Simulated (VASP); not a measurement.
Wanted: the native input for a VASP 6.6.1 run.

| Item | Value |
| --- | --- |
| Task | single point |
| Functional | revPBE |
| Potentials or basis | VASP PAW PBE potentials, release 64 (Na_pv) |
| Cutoff | 500 eV |
| k mesh | 9 × 9 × 9 |
| Occupations | methfessel-paxton, width 0.001 eV |
| Spin | no spin polarisation |
| Dipole correction | no |
| Further INCAR settings | ALGO = Normal; EDIFF = 1e-06; NBANDS = 14 |

The structure of Na lies in POSCAR:

```
Na
1.0
    0.0000000000      3.7405938466      3.7405938466
    3.7405938466      0.0000000000      3.7405938466
    3.7405938466      3.7405938466      0.0000000000
Na
2
Direct
   -0.1250000000     -0.1250000000     -0.1250000000
    0.1250000000      0.1250000000      0.1250000000
```

This isn't the form of Na at room conditions, which is bcc.

One way to write it, as run:

INCAR

```
PREC     = Accurate       # precision mode
ENCUT    = 500            # plane-wave cutoff, eV
EDIFF    = 1E-6           # SCF threshold, eV
ISMEAR   = 1              # smearing method
SIGMA    = 0.001          # smearing width, eV
LREAL    = F              # projectors in reciprocal space
LASPH    = T              # aspherical terms in the spheres
NELM     = 120            # most SCF steps
ALGO     = Normal         # electronic algorithm
ISIF     = 2              # what is computed and relaxed
LWAVE    = F              # write WAVECAR
LCHARG   = T              # write CHGCAR
GGA      = RE             # functional
LELF     = T              # ELF
LVHAR    = T            
NBANDS   = 14             # bands
GGA_COMPAT= F
```

KPOINTS

```
Automatic mesh
0
Gamma
  9 9 9
```

Potentials or basis: VASP PAW PBE potentials, release 64 (Na_pv).

Launch:

```sh
$ cat potpaw_PBE.64/Na_pv/POTCAR > POTCAR
$ mpirun -np 1 vasp_std > vasp.out
```

It gave:

* Pressure: 0.3 GPa
* Band gap on the k mesh: zero (bands 7 and 8 overlap by 0.49 eV)

Caveat: the PAW data sets were made with another functional, which shifts forces and pressure a little.

Wall time 30 s on 1 thread of Intel(R) Xeon(R) Processor (Emerald Rapids), with other jobs on the host, peak memory 0.23 GiB.
